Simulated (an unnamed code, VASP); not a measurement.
**Two plane-wave programs on InSb**

```
CELL_PARAMETERS angstrom
-0.02680 3.23070 3.25750
3.23070 -0.02680 3.25750
3.20389 3.20389 0.00000
ATOMIC_POSITIONS crystal
In 0.99868 0.99868 0.00132
Sb 0.25132 0.25132 0.24868
```

Change from the starting cell: strained cell.

Alike in both runs: task relaxation of the atoms; functional LDA; k mesh 10 × 10 × 10; occupations gaussian, width 0.1 eV; no spin polarisation.

|  | VASP | unnamed code |
| --- | --- | --- |
| version | VASP 6.6.1 | unnamed code |
| potentials or method | VASP PAW LDA potentials, release 64 (In_d, Sb), cutoff 450 eV | scalar-relativistic, plane waves, PAW |
| valence electrons in the cell | 18 | 28 |

```tsv
	VASP	unnamed code	unnamed code less VASP
gap on the k mesh at the Fermi level, each at its own relaxed structure (eV)	0.10	0.10	0.000
```

The unnamed code warns that its potentials were made for another functional, while VASP's fit it. LDA's correlation is that of Perdew and Zunger in VASP and of Perdew and Wang (1992) in the unnamed code. VASP's potentials hold 18 valence electrons a cell and the unnamed code's 28, so a difference there can come from the potentials and not from the codes. The unnamed code's warnings: stress scf threshold loose.

Neither program's run includes spin-orbit coupling.

Run times:

- unnamed code: 13 s of wall time on 4 threads of an Arm Neoverse V2, started by `dft run input.yaml --threads 4 --pin off --max-ram 10240MiB --backend cpu --events-out ev --progress --plain --runs-dir out`.

Each run was timed once on a shared host, so it is rough. The unnamed code's time covers its whole relaxation, of 3 steps. The unnamed code was a development build.
